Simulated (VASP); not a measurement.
# WC in VASP: relaxation of the atoms with LDA

Aim: the relaxation of the atoms of WC with LDA.

Program: VASP 6.6.1. These are calculated values, not measurements. Logs are shortened: lines on timing, memory, paths and dates and some standing lists are left out, and cuts for length are marked.

## Step 1: The cell of the first run

The cell holds a slab with vacuum, 16 atoms: a = 5.813 Å, b = 5.673 Å, c = 16.195 Å, α = 90.00°, β = 90.00°, γ = 90.00°.

## Step 2: Relaxation of the atoms, LDA

INCAR reads:

```
PREC = Accurate ; ENCUT = 520
EDIFF = 1E-6 ; ISMEAR = -1
SIGMA = 0.05 ; LREAL = Auto
LASPH = T ; NELM = 100
ALGO = Normal ; ISIF = 2
LWAVE = F ; LCHARG = F
IBRION = 2 ; NSW = 45
EDIFFG = -0.08 ; KPAR = 2
```

KPOINTS reads:

```
Automatic mesh
0
Gamma
  3 3 1
```

POSCAR reads:

```
WC
1.0
    5.8130000000      0.0000000000      0.0000000000
    0.0000000000      5.6732000000      0.0000000000
    0.0000000000      0.0000000000     16.1951710000
W C
8 8
Selective dynamics
Direct
    0.0000000000      0.0000000000      0.0617468000  F F F
    0.2500000000      0.0000000000      0.2171698000  T T T
    0.0000000000      0.5000000000      0.0617468000  F F F
    0.2500000000      0.5000000000      0.2171698000  T T T
    0.5000000000      0.0000000000      0.0617468000  F F F
    0.7500000000      0.0000000000      0.2171698000  T T T
    0.5000000000      0.5000000000      0.0617468000  F F F
    0.7500000000      0.5000000000      0.2171698000  T T T
    0.5000000000      0.2500000000      0.1653622000  T T T
    0.2500000000      0.2500000000      0.3207852000  T T T
    0.5000000000      0.7500000000      0.1653622000  T T T
    0.2500000000      0.7500000000      0.3207852000  T T T
    1.0000000000      0.2500000000      0.1653622000  T T T
    0.7500000000      0.2500000000      0.3207852000  T T T
    1.0000000000      0.7500000000      0.1653622000  T T T
    0.7500000000      0.7500000000      0.3207852000  T T T
```

Potentials or basis: VASP PAW LDA potentials, release 64 (W_sv, C).

Launch:

```console
$ cat potpaw_LDA.64/W_sv/POTCAR potpaw_LDA.64/C/POTCAR > POTCAR
$ mpirun -np 2 vasp_std > vasp.out
```

OUTCAR:

```text
PREC = Accurate
   ENCUT = 520
   EDIFF = 1E-6
   ISMEAR = -1
   LREAL = Auto
   LASPH = T
   NELM = 100
   ISIF = 2
   IBRION = 2
   NSW = 45
   EDIFFG = -0.08

 ion  position               nearest neighbor table
   1  0.000  0.000  0.062-  13 2.20  15 2.20   3 2.84   3 2.84   6 2.91   2 2.91   5 2.91   5 2.91

   2  0.250  0.000  0.217-   9 2.20  11 2.20  13 2.20  15 2.20  10 2.20  12 2.20   4 2.84   4 2.84
                             5 2.91   1 2.91   6 2.91   6 2.91
   3  0.000  0.500  0.062-  13 2.20  15 2.20   1 2.84   1 2.84   8 2.91   4 2.91   7 2.91   7 2.91

   4  0.250  0.500  0.217-   9 2.20  11 2.20  13 2.20  15 2.20  10 2.20  12 2.20   2 2.84   2 2.84
                             7 2.91   3 2.91   8 2.91   8 2.91
   5  0.500  0.000  0.062-   9 2.20  11 2.20   7 2.84   7 2.84   2 2.91   6 2.91   1 2.91   1 2.91

   6  0.750  0.000  0.217-   9 2.20  11 2.20  13 2.20  15 2.20  14 2.20  16 2.20   8 2.84   8 2.84
                             1 2.91   5 2.91   2 2.91   2 2.91
   7  0.500  0.500  0.062-   9 2.20  11 2.20   5 2.84   5 2.84   8 2.91   4 2.91   3 2.91   3 2.91
[... 17 lines left out ...]
  Lattice vectors:

 A1 = (   0.0000000000,  -5.6732000000,   0.0000000000)
 A2 = (   5.8130000000,   0.0000000000,   0.0000000000)
 A3 = (   0.0000000000,   0.0000000000,  16.1951710000)

Analysis of symmetry for initial positions (statically):
=====================================================================
 Subroutine PRICEL returns following result:

  LATTYP: Found a simple orthorhombic cell.
 ALAT       =     2.8366000000
 B/A-ratio  =     1.0246421773
 C/A-ratio  =     5.7093601495

  Lattice vectors:

 A1 = (   0.0000000000,  -2.8366000000,   0.0000000000)
 A2 = (   2.9065000000,   0.0000000000,   0.0000000000)
 A3 = (   0.0000000000,   0.0000000000,  16.1951710000)

   4 primitive cells build up your supercell.

 Routine SETGRP: Setting up the symmetry group for a
 simple orthorhombic supercell.

 Subroutine GETGRP returns: Found  4 space group operations
 (whereof  4 operations were pure point group operations)
 out of a pool of  8 trial point group operations.

The static configuration has the point symmetry C_2v.

Analysis of symmetry for dynamics (positions and initial velocities):
=====================================================================
 Subroutine PRICEL returns following result:

  LATTYP: Found a simple orthorhombic cell.
 ALAT       =     2.8366000000
 B/A-ratio  =     1.0246421773
 C/A-ratio  =     5.7093601495

  Lattice vectors:

 A1 = (   0.0000000000,  -2.8366000000,   0.0000000000)
 A2 = (   2.9065000000,   0.0000000000,   0.0000000000)
 A3 = (   0.0000000000,   0.0000000000,  16.1951710000)

   4 primitive cells build up your supercell.

 Routine SETGRP: Setting up the symmetry group for a
 simple orthorhombic supercell.

 Subroutine GETGRP returns: Found  4 space group operations
 (whereof  4 operations were pure point group operations)
 out of a pool of  8 trial point group operations.

The dynamic configuration has the point symmetry C_2v.

Analysis of constrained symmetry for selective dynamics:
=====================================================================
 Subroutine PRICEL returns following result:

  LATTYP: Found a simple orthorhombic cell.
 ALAT       =     2.8366000000
 B/A-ratio  =     1.0246421773
 C/A-ratio  =     5.7093601495

  Lattice vectors:

 A1 = (   0.0000000000,  -2.8366000000,   0.0000000000)
 A2 = (   2.9065000000,   0.0000000000,   0.0000000000)
 A3 = (   0.0000000000,   0.0000000000,  16.1951710000)

   4 primitive cells build up your supercell.

 Routine SETGRP: Setting up the symmetry group for a
 simple orthorhombic supercell.

 Subroutine GETGRP returns: Found  4 space group operations
 (whereof  4 operations were pure point group operations)
 out of a pool of  8 trial point group operations.

The constrained configuration has the point symmetry C_2v.

 Subroutine INISYM returns: Found  4 space group operations
 (whereof  4 operations are pure point group operations),
 and found     4 'primitive' translations

----------------------------------------------------------------------------------------

                                     Primitive cell

  volume of cell :     133.5223

  direct lattice vectors                    reciprocal lattice vectors
     0.000000000 -2.836600000  0.000000000     0.000000000 -0.352534725  0.000000000
     2.906500000  0.000000000  0.000000000     0.344056425  0.000000000  0.000000000
     0.000000000  0.000000000 16.195171000     0.000000000  0.000000000  0.061746801

  length of vectors
     2.836600000  2.906500000 16.195171000     0.352534725  0.344056425  0.061746801

  position of ions in fractional coordinates (direct lattice)
     0.000000000  0.000000000  0.061746800
     0.000000000  0.500000000  0.217169800
     0.500000000  0.000000000  0.165362200
     0.500000000  0.500000000  0.320785200

  ion indices of the primitive-cell ions
   primitive index   ion index
                 1           1
                 2           2
                 3          13
                 4          10

----------------------------------------------------------------------------------------

 KPOINTS: Automatic mesh

Automatic generation of k-mesh.
 Grid dimensions read from file:
 generate k-points for:    3    3    1

 Generating k-lattice:

  Cartesian coordinates                     Fractional coordinates (reciprocal lattice)
     0.057342738  0.000000000  0.000000000     0.333333333  0.000000000  0.000000000
     0.000000000  0.058755787  0.000000000     0.000000000  0.333333333  0.000000000
     0.000000000  0.000000000  0.061746801     0.000000000  0.000000000  1.000000000

  Length of vectors
     0.057342738  0.058755787  0.061746801

  Shift w.r.t. Gamma in fractional coordinates (k-lattice)
     0.000000000  0.000000000  0.000000000

 Subroutine IBZKPT returns following result:
 ===========================================

 Found      4 irreducible k-points:

 Following reciprocal coordinates:
            Coordinates               Weight
  0.000000  0.000000  0.000000      1.000000
  0.333333  0.000000  0.000000      2.000000
  0.000000  0.333333  0.000000      2.000000
  0.333333  0.333333  0.000000      4.000000
   k-points           NKPTS =      4   k-points in BZ     NKDIM =      4   number of bands    NBANDS=     86
   number of dos      NEDOS =    301   number of ions     NIONS =     16
   total plane-waves  NPLWV = 241920
   dimension x,y,z NGX =    48 NGY =   42 NGZ =  120
   dimension x,y,z NGXF=    96 NGYF=   84 NGZF=  240
   ions per type =               8   8
   NGX,Y,Z   is equivalent  to a cutoff of  13.73, 12.31, 12.32 a.u.
   NGXF,Y,Z  is equivalent  to a cutoff of  27.46, 24.62, 24.64 a.u.
 SYSTEM =  unknown system
   PREC   = accura    normal or accurate (medium, high low for compatibility)
   ISTART =      0    job   : 0-new  1-cont  2-samecut
   ICHARG =      2    charge: 1-file 2-atom 10-const
   ISPIN  =      1    spin polarized calculation?
   LNONCOLLINEAR =      F non collinear calculations
   LSORBIT =      F    spin-orbit coupling
   LASPH  =      T    aspherical Exc in radial PAW
   ENCUT  =  520.0 eV  38.22 Ry    6.18 a.u.  10.81 10.55 30.11*2*pi/ulx,y,z
   NELM   =    100;   NELMIN=  2; NELMDL= -5     # of ELM steps
   EDIFF  = 0.1E-05   stopping-criterion for ELM
   LREAL  =      T    real-space projection
   EDIFFG = -.8E-01   stopping-criterion for IOM
   NSW    =     45    number of steps for IOM
   IBRION =      2    ionic relax: 0-MD 1-quasi-New 2-CG
   NFREE  =      1    steps in history (QN), initial steepest desc. (CG)
   ISIF   =      2    stress and relaxation
   ISYM   =      2    0-nonsym 1-usesym 2-fastsym
   POTIM  = 0.5000    time-step for ionic-motion
   TEBEG  =    0.0;   TEEND  =   0.0 temperature during run
   PSTRESS=    0.0 pullay stress
   NELECT =     144.0000    total number of electrons
   NUPDOWN=      -1.0000    fix difference up-down
   EMIN   =  10.00;   EMAX   =-10.00  energy-range for DOS
   EFERMI =   0.00;   METHOD = LEGACY
   ISMEAR =    -1;   SIGMA  =   0.05  broadening in eV -4-tet -1-fermi 0-gaus
   EFERMI_NEDOS =   21; number of points for ismear=-14 and -15
   IALGO  =     38    algorithm
   IMIX   =      4    mixing-type and parameters
     AMIX     =   0.40;   BMIX     =  1.00
     AMIX_MAG =   1.60;   BMIX_MAG =  1.00
  volume/ion in A,a.u.               =      33.38       225.26
  Fermi-wavevector in a.u.,A,eV,Ry     =   1.057607  1.998588 15.218561  1.118533
  Thomas-Fermi vector in A             =   2.192886
   LORBIT       =      0    0 simple, 1 ext, 2 COOP (PROOUT), +10 PAW based schemes
   GGA     = CA    functional components
   LHFCALC =     F    Hartree Fock is set to
   AEXX    =    0.0000 exact exchange contribution
   IVDW    =     0    specifies the selected vdW correction
   LEPSILON=     F    determine dielectric tensor
   LRPA    =     F    only Hartree local field effects (RPA)
 conjugate gradient relaxation of ions
 non-spin polarized calculation
  energy-cutoff  :      520.00
  volume of cell :      534.09
 maximum number of plane-waves:     14410
 NGX is ok and might be reduce to    48

--------------------------------------- Ionic step        1  -------------------------------------------

 number of electron     144.0000003 magnetization

 Free energy of the ion-electron system (eV)
  ---------------------------------------------------
  ext. energy  EPLUGINS =         0.00000000
  ---------------------------------------------------
  free energy    TOTEN  =      -163.38179081 eV

  energy without entropy =     -163.22342954  energy(sigma->0) =     -163.30261018

------------------------ aborting loop because EDIFF is reached ----------------------------------------

  FORCE on cell =-STRESS in cart. coord.  units (eV):
  Direction    XX          YY          ZZ          XY          YZ          ZX
  --------------------------------------------------------------------------------------
  -------------------------------------------------------------------------------------
  Total      -35.4714214    -31.5795427    -25.5629187      0.0000000      0.0000000      0.0000000
  in kB     -106.4082299    -94.7332561    -76.6844073      0.0000000      0.0000000      0.0000000
  external PRESSURE =     -92.6086311 kB  Pullay stress =       0.0000000 kB
[... 385 lines left out ...]
  energy  without entropy=     -166.3375400106  energy(sigma->0) =     -166.40370726

--------------------------------------- Ionic step        9  -------------------------------------------

 number of electron     144.0000003 magnetization

 Free energy of the ion-electron system (eV)
  ---------------------------------------------------
  ext. energy  EPLUGINS =         0.00000000
  ---------------------------------------------------
  free energy    TOTEN  =      -166.47845974 eV

  energy without entropy =     -166.34583199  energy(sigma->0) =     -166.41214587

 E-fermi :  -0.2982     XC(G=0):  -5.7742

 val. band max:       -0.3303679891   @ k =   0.0000   0.3333   0.0000
 cond. band min:      -0.2581594308   @ k =   0.0000   0.3333   0.0000
 fundamental gap:      0.0722085583
 Fermi energy:        -0.2982440692

 k-point     1 :       0.0000    0.0000    0.0000
  band No.  band energies     occupation
      1     -74.1509      2.00000
      2     -74.1224      2.00000
      3     -74.1107      2.00000
      4     -74.0828      2.00000
      5     -73.7432      2.00000
      6     -73.7133      2.00000
[... 337 lines left out ...]
     83       1.1014      0.00000
     84       1.3825      0.00000
 [bands above 84 left out]

------------------------ aborting loop because EDIFF is reached ----------------------------------------

  FORCE on cell =-STRESS in cart. coord.  units (eV):
  Direction    XX          YY          ZZ          XY          YZ          ZX
  --------------------------------------------------------------------------------------
  -------------------------------------------------------------------------------------
  Total      -19.5536349     -6.8526174     -0.1239799      0.0000000      0.0000000      0.0000000
  in kB      -58.6575784    -20.5566866     -0.3719186      0.0000000      0.0000000      0.0000000
  external PRESSURE =     -26.5287279 kB  Pullay stress =       0.0000000 kB
[... 31 lines left out ...]
  FREE ENERGIE OF THE ION-ELECTRON SYSTEM (eV)
  ---------------------------------------------------
  free  energy   TOTEN  =      -166.4784597417 eV

  energy  without entropy=     -166.3458319938  energy(sigma->0) =     -166.41214587

 reached required accuracy - stopping structural energy minimisation
```

Wall time 14 min (2 MPI ranks of Intel Xeon Platinum 8488C (Sapphire Rapids), shared host); peak memory 0.46 GiB.

Results:

| Property | Result |
| --- | --- |
| Free energy | -166.4785 eV |
| Energy gained by relaxing | 193.5 meV/atom |
| Ionic steps | 9 |
| Band gap on the k mesh | zero (bands 72 and 73 overlap by 0.10 eV) |

Step by step:
| step | energy change (eV) | largest force on free atoms (eV/Å) | pressure (GPa) |
| --- | --- | --- | --- |
| 1 | 0.0000 | 2.8282 | -9.26 |
| 2 | -2.4830 | 1.3216 | -7.56 |
| 3 | -2.5648 | 0.6773 | -6.89 |
| 4 | -2.7429 | 0.6716 | -6.11 |
| 5 | -3.0303 | 0.6551 | -3.62 |
| 6 | -3.0523 | 0.6618 | -2.64 |
| 7 | -2.9546 | 1.2027 | -2.92 |
| 8 | -3.0881 | 0.2090 | -2.80 |
| 9 | -3.0967 | 0.0286 | -2.65 |

Final structure:
```cif
data_structure
_symmetry_space_group_name_H-M 'P 1'
_symmetry_Int_Tables_number 1
_cell_length_a 5.8130
_cell_length_b 5.6732
_cell_length_c 16.1952
_cell_angle_alpha 90.000
_cell_angle_beta 90.000
_cell_angle_gamma 90.000
_cell_volume 534.09
loop_
_atom_site_label
_atom_site_type_symbol
_atom_site_fract_x
_atom_site_fract_y
_atom_site_fract_z
_atom_site_occupancy
W1 W 0.00000 0.00000 0.06175 1
W2 W 0.25000 0.00000 0.21661 1
W3 W 0.00000 0.50000 0.06175 1
W4 W 0.25000 0.50000 0.21661 1
W5 W 0.50000 0.00000 0.06175 1
W6 W 0.75000 0.00000 0.21661 1
W7 W 0.50000 0.50000 0.06175 1
W8 W 0.75000 0.50000 0.21661 1
C1 C 0.50000 0.25000 0.15586 1
C2 C 0.25000 0.25000 0.29924 1
C3 C 0.50000 0.75000 0.15586 1
C4 C 0.25000 0.75000 0.29924 1
C5 C 0.00000 0.25000 0.15586 1
C6 C 0.75000 0.25000 0.29924 1
C7 C 0.00000 0.75000 0.15586 1
C8 C 0.75000 0.75000 0.29924 1
```

Caveat: the k points lie up to 0.37 Å⁻¹ apart; there is no dipole correction, which matters where the two faces differ; spin-orbit coupling is left out, which moves the levels of the heavy elements.

The gap in the log of VASP goes by the Fermi energy; the results here count the filled bands.